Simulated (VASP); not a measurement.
# Al33N32 (a cell with a defect) in VASP: single point with PBEsol

Aim: the single point of Al33N32 (a cell with a defect) with PBEsol.

Program: VASP 6.6.1. These are calculated values, not measurements. Logs are shortened: lines on timing, memory, paths and dates and some standing lists are left out, and cuts for length are marked.

## 1. The cell of the first run

The cell holds a defect, 65 atoms: a = 8.755 Å, b = 8.755 Å, c = 8.755 Å, α = 90.00°, β = 90.00°, γ = 90.00°.

## 2. Single point, PBEsol, collinear spin

Contents of INCAR:

```
SYSTEM = Al33N32
PREC = Accurate
ENCUT = 520
EDIFF = 1E-7
ISMEAR = -1
SIGMA = 0.05
LREAL = Auto
LASPH = .TRUE.
NELM = 150
ALGO = Normal
ISIF = 2
LWAVE = .FALSE.
LCHARG = .TRUE.
ISPIN = 2
MAGMOM = 0 0 0 0 0 0 0 0.167 0 0 0 0 0 0 0 0 0 0 0 0 0 0 0 0 0 0 0 0 0 0 0 0 0.167 0 0 0 0 0 0 0 0.167 0 0.167 0 0 0 0 0 0 0 0 0.167 0 0 0 0 0 0 0 0 0 0.167 0 0 0
LORBIT = 11
GGA = PS
LELF = .TRUE.
LVHAR = .TRUE.
ISYM = 0
NBANDS = 172
```

Contents of KPOINTS:

```
Automatic mesh
0
Gamma
  1 1 1
  0.25 0.25 0.25
```

Contents of POSCAR:

```
Al33N32
1.0
    8.7554440000      0.0000000000      0.0000000000
    0.0000000000      8.7554440000      0.0000000000
    0.0000000000      0.0000000000      8.7554440000
Al N
33 32
Direct
    0.0007310000      0.0005130000      0.0012350000
    0.9939720000      0.9937610000      0.5004410000
    0.9971880000      0.5006960000      0.0003250000
    0.0060770000      0.5012070000      0.5022830000
    0.5009080000      0.9969640000      0.0003110000
    0.5014070000      0.0058970000      0.5022850000
    0.5017600000      0.5015580000      0.9952610000
    0.3908940000      0.3905230000      0.4320050000
    0.2493940000      0.2491830000      0.0001450000
    0.2191850000      0.2190500000      0.5154100000
    0.2544540000      0.7524610000      0.9992400000
    0.2504820000      0.7490410000      0.5025080000
    0.7526870000      0.2542460000      0.9992210000
    0.7492660000      0.2502610000      0.5025090000
    0.7539370000      0.7537260000      0.9953190000
    0.7613050000      0.7611040000      0.4907240000
    0.2527200000      0.0007150000      0.2514550000
    0.2509670000      0.9937850000      0.7576310000
    0.2388070000      0.5058820000      0.2344180000
    0.2478860000      0.4973850000      0.7538860000
    0.7558680000      0.0051490000      0.2495920000
    0.7508360000      0.0008750000      0.7529970000
    0.7502750000      0.5162450000      0.2519350000
    0.7541790000      0.5008990000      0.7562510000
    0.0008860000      0.2525000000      0.2514370000
    0.9939910000      0.2507540000      0.7576370000
    0.0053620000      0.7556500000      0.2495960000
    0.0010810000      0.7506270000      0.7530040000
    0.5061290000      0.2385860000      0.2343540000
    0.4975990000      0.2476730000      0.7538890000
    0.5164480000      0.7500790000      0.2519270000
    0.5011020000      0.7539790000      0.7562540000
    0.5731580000      0.5729960000      0.4656930000
    0.1261650000      0.1259530000      0.1277270000
    0.1085840000      0.1083780000      0.6413630000
    0.1232700000      0.6309190000      0.1187930000
    0.1279540000      0.6256090000      0.6294150000
    0.6311580000      0.1230350000      0.1187620000
    0.6258210000      0.1277540000      0.6294120000
    0.6279330000      0.6277370000      0.1117710000
    0.6403470000      0.6401400000      0.6448730000
    0.3763500000      0.3761380000      0.1270140000
    0.3533240000      0.3531000000      0.6313910000
    0.3794260000      0.8733710000      0.1313010000
    0.3769770000      0.8763070000      0.6248250000
    0.8735650000      0.3792190000      0.1312930000
    0.8765050000      0.3767570000      0.6248300000
    0.8770310000      0.8768130000      0.1263720000
    0.8757910000      0.8755820000      0.6291040000
    0.3722310000      0.1378130000      0.3799090000
    0.3744170000      0.1225070000      0.8797500000
    0.3713910000      0.6096260000      0.3796240000
    0.3742200000      0.6244370000      0.8739230000
    0.8785640000      0.1297080000      0.3776540000
    0.8742280000      0.1253970000      0.8798890000
    0.8939080000      0.6269970000      0.3750700000
    0.8794010000      0.6260660000      0.8769600000
    0.1379230000      0.3720150000      0.3798840000
    0.1227210000      0.3742050000      0.8797440000
    0.1299310000      0.8783600000      0.3776510000
    0.1256130000      0.8740120000      0.8798940000
    0.6099030000      0.3711790000      0.3796030000
    0.6246370000      0.3740160000      0.8739150000
    0.6271890000      0.8937220000      0.3750670000
    0.6262780000      0.8791870000      0.8769530000
```

Potentials or basis: VASP PAW PBE potentials, release 64 (Al, N).

Run with:

```console
$ cat potpaw_PBE.64/Al/POTCAR potpaw_PBE.64/N/POTCAR > POTCAR
$ mpirun -np 1 vasp_std > vasp.out
```

OUTCAR:

```text
SYSTEM = Al33N32
   PREC = Accurate
   ENCUT = 520
   EDIFF = 1E-7
   ISMEAR = -1
   LREAL = Auto
   LASPH = .TRUE.
   NELM = 150
   ISIF = 2
   ISPIN = 2
   LORBIT = 11
   GGA = PS
   ISYM = 0

 ion  position               nearest neighbor table
   1  0.001  0.001  0.001-  48 1.88  61 1.88  55 1.88  34 1.91  21 3.05  27 3.05  15 3.06  26 3.06
                            18 3.06   9 3.08  28 3.08  22 3.08  11 3.11  13 3.11  25 3.11  17 3.11
   2  0.994  0.994  0.500-  49 1.85  35 1.88  54 1.90  60 1.90  10 2.79  16 2.88  21 3.03  27 3.03
                            22 3.07  28 3.07  14 3.10  12 3.10  17 3.14  25 3.14  18 3.18  26 3.18
   3  0.997  0.501  0.000-  57 1.85  59 1.88  36 1.90  46 1.90  19 2.95  24 3.02  13 3.04  26 3.05
                            15 3.07  20 3.08  28 3.08  23 3.09  25 3.09   9 3.12  27 3.12  11 3.15
   4  0.006  0.501  0.502-  56 1.85  37 1.89  47 1.90  58 1.94  12 3.05  20 3.06  25 3.09  28 3.10
                            10 3.10  19 3.11  16 3.13  24 3.13  26 3.13  23 3.14  27 3.14  14 3.14
   5  0.501  0.997  0.000-  65 1.85  51 1.88  38 1.90  44 1.90  29 2.95  32 3.02  11 3.04  18 3.05
                            15 3.07  30 3.08  22 3.08  31 3.09  17 3.09   9 3.12  21 3.12  13 3.15
   6  0.501  0.006  0.502-  64 1.85  39 1.89  45 1.90  50 1.94  14 3.05  30 3.06  17 3.09  22 3.10
                            10 3.10  29 3.11  16 3.13  32 3.13  18 3.13  31 3.14  21 3.14  12 3.14
   7  0.502  0.502  0.995-  40 1.87  53 1.88  63 1.88  42 1.93  32 3.04  24 3.04  20 3.07  30 3.07
                            11 3.08  13 3.08  29 3.11  19 3.11  15 3.12   9 3.13  31 3.13  23 3.13
   8  0.391  0.391  0.432-  43 1.81  62 1.98  52 1.98  10 2.25  50 2.27  58 2.27  33 2.28  29 2.40
                            19 2.41  30 3.22  20 3.22
   9  0.249  0.249  0.000-  51 1.88  59 1.88  34 1.89  42 1.92  29 3.04  19 3.04  20 3.06  30 3.06
                             1 3.08  26 3.08  18 3.08  17 3.09  25 3.09   3 3.12   5 3.12   7 3.13
  10  0.219  0.219  0.515-  35 1.76  58 1.93  50 1.93  43 1.95   8 2.25   2 2.79  26 2.91  18 2.91
                            25 3.01  17 3.01   4 3.10   6 3.10  20 3.22  30 3.22
  11  0.254  0.752  0.999-  61 1.87  36 1.88  53 1.89  44 1.91  19 2.99  18 2.99  32 3.03   5 3.04
                             7 3.08  27 3.09  28 3.09  17 3.10  20 3.10   1 3.11   3 3.15  31 3.19
  12  0.250  0.749  0.503-  37 1.89  60 1.90  45 1.90  52 1.94   4 3.05  27 3.08  28 3.09  18 3.10
                             2 3.10  17 3.11  20 3.11  32 3.12   6 3.14  19 3.17  31 3.20  33 3.23
  13  0.753  0.254  0.999-  55 1.87  38 1.88  63 1.89  46 1.91  29 2.99  26 2.99  24 3.03   3 3.04
                             7 3.08  21 3.09  22 3.09  25 3.10  30 3.10   1 3.11   5 3.15  23 3.19
  14  0.749  0.250  0.503-  39 1.88  54 1.89  47 1.90  62 1.94   6 3.05  21 3.08  22 3.09  26 3.10
                             2 3.10  25 3.11  30 3.11  24 3.12   4 3.14  29 3.17  23 3.20  33 3.24
  15  0.754  0.754  0.995-  40 1.86  57 1.88  65 1.88  48 1.91  28 3.03  22 3.03  24 3.05  32 3.05
                             1 3.06  31 3.06  23 3.06   5 3.07   3 3.07   7 3.12  21 3.13  27 3.13
  16  0.761  0.761  0.491-  49 1.86  56 1.94  64 1.94  41 2.02  33 2.34   2 2.88  23 3.00  31 3.00
                            21 3.00  27 3.00  22 3.11  28 3.11   4 3.13   6 3.13  24 3.26  32 3.26
  17  0.253  0.001  0.251-  60 1.88  44 1.89  34 1.90  50 1.95  10 3.01  29 3.05  27 3.05   5 3.09
                             6 3.09   9 3.09  11 3.10   1 3.11  12 3.11  25 3.12   2 3.14  31 3.19
  18  0.251  0.994  0.758-  61 1.86  51 1.89  35 1.90  45 1.90  10 2.91  11 2.99  32 3.03   5 3.05
                            28 3.05   1 3.06   9 3.08  12 3.10  30 3.10   6 3.13  26 3.18   2 3.18
  19  0.239  0.506  0.234-  36 1.80  42 1.90  58 1.94  52 1.95   8 2.41   3 2.95  11 2.99  27 3.00
                             9 3.04  25 3.05   4 3.11   7 3.11  12 3.17  31 3.24  29 3.31
  20  0.248  0.497  0.754-  37 1.88  53 1.89  59 1.89  43 1.90   4 3.06   9 3.06   7 3.07   3 3.08
                            30 3.09  28 3.10  26 3.10  11 3.10  12 3.11  32 3.16  10 3.22   8 3.22
  21  0.756  0.005  0.250-  64 1.85  48 1.88  38 1.89  54 1.90  29 3.00  16 3.00   2 3.03  25 3.05
                             1 3.05  31 3.06  14 3.08  27 3.09  13 3.09   5 3.12  15 3.13   6 3.14
  22  0.751  0.001  0.753-  65 1.87  49 1.89  55 1.89  39 1.90  15 3.03  26 3.05   2 3.07  32 3.07
                             5 3.08   1 3.08  13 3.09  14 3.09  30 3.10   6 3.10  28 3.10  16 3.11
  23  0.750  0.516  0.252-  40 1.90  56 1.92  46 1.93  62 2.09  33 2.48  31 2.90  16 3.00  15 3.06
                            27 3.06   3 3.09   7 3.13   4 3.14  25 3.19  13 3.19  14 3.20  29 3.24
  24  0.754  0.501  0.756-  41 1.85  57 1.88  63 1.89  47 1.91   3 3.02  13 3.03  26 3.03   7 3.04
                            15 3.05  33 3.06  28 3.07  14 3.12   4 3.13  32 3.13  30 3.16  16 3.26
  25  0.001  0.252  0.251-  54 1.88  46 1.89  34 1.90  58 1.95  10 3.01  19 3.05  21 3.05   3 3.09
                             4 3.09   9 3.09  13 3.10   1 3.11  14 3.11  17 3.12   2 3.14  23 3.19
  26  0.994  0.251  0.758-  55 1.86  59 1.89  35 1.90  47 1.90  10 2.91  13 2.99  24 3.03   3 3.05
                            22 3.05   1 3.06   9 3.08  14 3.10  20 3.10   4 3.13  18 3.18   2 3.18
  27  0.005  0.756  0.250-  56 1.85  48 1.88  36 1.89  60 1.90  19 3.00  16 3.00   2 3.03  17 3.05
                             1 3.05  23 3.06  12 3.08  21 3.09  11 3.09   3 3.12  15 3.13   4 3.14
  28  0.001  0.751  0.753-  57 1.87  49 1.89  61 1.89  37 1.90  15 3.03  18 3.05   2 3.07  24 3.07
                             3 3.08   1 3.08  11 3.09  12 3.09  20 3.10   4 3.10  22 3.10  16 3.11
  29  0.506  0.239  0.234-  38 1.80  42 1.90  50 1.94  62 1.95   8 2.40   5 2.95  13 2.99  21 3.00
                             9 3.04  17 3.05   6 3.11   7 3.11  14 3.17  23 3.24  19 3.31
  30  0.498  0.248  0.754-  39 1.88  63 1.89  51 1.89  43 1.90   6 3.06   9 3.06   7 3.07   5 3.08
[... 279 lines left out ...]

 number of electron     258.9999997 magnetization       0.7336939

 Free energy of the ion-electron system (eV)
  ---------------------------------------------------
  ext. energy  EPLUGINS =         0.00000000
  ---------------------------------------------------
  free energy    TOTEN  =      -493.94671751 eV

  energy without entropy =     -493.90735068  energy(sigma->0) =     -493.92703410

 E-fermi :   9.7517     XC(G=0): -11.1962

 val. band max:        9.6837840393   @ k =   0.2500   0.2500   0.2500
 cond. band min:       9.8347515663   @ k =  -0.2500   0.2500   0.2500
 fundamental gap:      0.1509675270
 Fermi energy:         9.7516904062

 spin component 1

 k-point     1 :       0.2500    0.2500    0.2500
  band No.  band energies     occupation
      1      -9.0041      1.00000
      2      -8.4253      1.00000
      3      -8.2331      1.00000
      4      -8.2255      1.00000
      5      -7.8214      1.00000
      6      -7.7296      1.00000
[... 565 lines left out ...]
    140      11.7089      0.00000
    141      11.7173      0.00000
 Fermi energy:         9.7516904062

 spin component 2

 k-point     1 :       0.2500    0.2500    0.2500
  band No.  band energies     occupation
      1      -8.9888      1.00000
      2      -8.4146      1.00000
      3      -8.2242      1.00000
      4      -8.2157      1.00000
      5      -7.8131      1.00000
      6      -7.7216      1.00000
[... 565 lines left out ...]
    140      11.7331      0.00000
    141      11.7467      0.00000
 [bands above 141 left out]

------------------------ aborting loop because EDIFF is reached ----------------------------------------

  FORCE on cell =-STRESS in cart. coord.  units (eV):
  Direction    XX          YY          ZZ          XY          YZ          ZX
  --------------------------------------------------------------------------------------
  -------------------------------------------------------------------------------------
  Total       18.7458575     18.7230771     18.5311300     11.7694373     -5.2859666     -5.2960493
  in kB       44.7487976     44.6944178     44.2362151     28.0951760    -12.6182892    -12.6423578
  external PRESSURE =      44.5598102 kB  Pullay stress =       0.0000000 kB

 VOLUME and BASIS-vectors are now :
 -----------------------------------------------------------------------------
  energy-cutoff  :      520.00
  volume of cell :      671.17
      direct lattice vectors                 reciprocal lattice vectors
     8.755444000  0.000000000  0.000000000     0.114214653  0.000000000  0.000000000
     0.000000000  8.755444000  0.000000000     0.000000000  0.114214653  0.000000000
     0.000000000  0.000000000  8.755444000     0.000000000  0.000000000  0.114214653

 POSITION                                       TOTAL-FORCE (eV/Angst)
 -----------------------------------------------------------------------------------
      0.00640      0.00449      0.01081         0.029525      0.030327      0.011447
      8.70267      8.70082      4.38158         0.049247      0.049476      0.023868
      8.73082      4.38382      0.00285         0.007748      0.018569      0.023876
      0.05321      4.38829      4.39771         0.035672      0.005053      0.037930
      4.38567      8.72886      0.00272         0.018409      0.006886      0.025037
      4.39004      0.05163      4.39773         0.006650      0.034896      0.037395
[... 57 lines left out ...]
      5.49132      7.82493      3.28388         0.080548     -0.061809     -0.002218
      5.48334      7.69767      7.67811        -0.003243     -0.024272     -0.002903
 -----------------------------------------------------------------------------------
    total drift:                               -0.005783     -0.011318     -0.006772

  FREE ENERGIE OF THE ION-ELECTRON SYSTEM (eV)
  ---------------------------------------------------
  free  energy   TOTEN  =      -493.9467175130 eV

  energy  without entropy=     -493.9073506849  energy(sigma->0) =     -493.92703410

 total charge

# of ion       s       p       d       tot
------------------------------------------
    1        0.369   0.450   0.000   0.820
    2        0.373   0.463   0.000   0.835
    3        0.371   0.457   0.000   0.828
    4        0.368   0.447   0.000   0.815
    5        0.371   0.457   0.000   0.828
    6        0.368   0.447   0.000   0.815
[... 57 lines left out ...]
   64        1.230   2.607   0.000   3.837
   65        1.221   2.647   0.000   3.869
--------------------------------------------------
tot         51.394  98.718   0.000 150.112

 magnetization (x)

# of ion       s       p       d       tot
------------------------------------------
    1        0.000   0.002   0.000   0.002
    2        0.001   0.003   0.000   0.004
    3        0.000   0.002   0.000   0.003
    4        0.000   0.003   0.000   0.003
    5        0.000   0.002   0.000   0.003
    6        0.000   0.003   0.000   0.003
[... 57 lines left out ...]
   64        0.002   0.000   0.000   0.002
   65        0.001  -0.001   0.000   0.000
--------------------------------------------------
tot          0.063   0.059   0.000   0.122
```

It took 57 min on 1 thread of Oxide Virtual Turin-like, shared host; peak memory 1.2 GiB.

Results:

| Item | Value |
| --- | --- |
| Free energy | -493.9467 eV |
| Pressure | 4.5 GPa |
| Largest force | 0.102 eV/Å |
| Band gap on the k mesh | 0.15 eV |
| Net moment | 0.73 μB per cell |
| Site moments | Al +0.00, +0.04 (each value once); N +0.00, -0.00 (each value once) μB |
| Valence electrons inside the program's atomic spheres | Al 0.82, 0.83, 0.81, 0.87, 0.88, 0.80, 0.84, 0.78, 0.96 (each value once); N 3.83, 3.89, 3.87, 3.85, 3.81, 3.82, 3.84, 3.80, 3.86 (each value once) |

Forces in eV/Å, atoms in the order of the input:
```
Al   0.030  0.030  0.011
Al   0.049  0.049  0.024
Al   0.008  0.019  0.024
Al   0.036  0.005  0.038
Al   0.018  0.007  0.025
Al   0.007  0.035  0.037
Al   0.002  0.003  0.039
Al   0.024  0.027 -0.038
Al   0.007  0.008  0.028
Al  -0.002 -0.001 -0.024
Al   0.006  0.018  0.034
Al   0.014  0.016  0.022
Al   0.016  0.006  0.033
Al   0.016  0.015  0.022
Al   0.031  0.030  0.020
Al   0.029  0.029  0.045
Al  -0.001  0.066  0.034
Al   0.006  0.045  0.006
Al   0.046  0.032  0.022
Al   0.041  0.002 -0.012
Al   0.023  0.042  0.012
Al   0.033  0.047  0.009
Al   0.028 -0.005  0.018
Al   0.032  0.027 -0.005
Al   0.068 -0.001  0.037
Al   0.044  0.007  0.005
Al   0.045  0.023  0.011
Al   0.047  0.034  0.008
Al   0.035  0.047  0.022
Al   0.001  0.041 -0.011
Al  -0.006  0.028  0.020
Al   0.030  0.028 -0.007
Al  -0.066 -0.066  0.011
N   -0.013 -0.011 -0.042
N   -0.044 -0.045  0.060
N   -0.042 -0.012 -0.026
N   -0.027 -0.016 -0.013
N   -0.012 -0.041 -0.026
N   -0.016 -0.027 -0.012
N   -0.053 -0.054 -0.016
N    0.006  0.007 -0.061
N   -0.018 -0.019 -0.034
N   -0.008 -0.005  0.057
N   -0.011 -0.034 -0.028
N   -0.026 -0.033 -0.011
N   -0.034 -0.011 -0.029
N   -0.033 -0.024 -0.010
N   -0.032 -0.031 -0.002
N    0.001  0.001 -0.022
N   -0.036 -0.005 -0.029
N   -0.020 -0.024 -0.030
N    0.009 -0.058 -0.049
N   -0.010 -0.020 -0.009
N   -0.065 -0.033 -0.022
N   -0.044 -0.024 -0.010
N   -0.062  0.080 -0.002
N   -0.025 -0.004 -0.003
N   -0.003 -0.036 -0.027
N   -0.024 -0.020 -0.029
N   -0.033 -0.066 -0.021
N   -0.024 -0.044 -0.011
N   -0.061  0.010 -0.050
N   -0.019 -0.010 -0.008
N    0.081 -0.062 -0.002
N   -0.003 -0.024 -0.003
```

Caveat: the PAW data sets were made with another functional, which shifts forces and pressure a little.
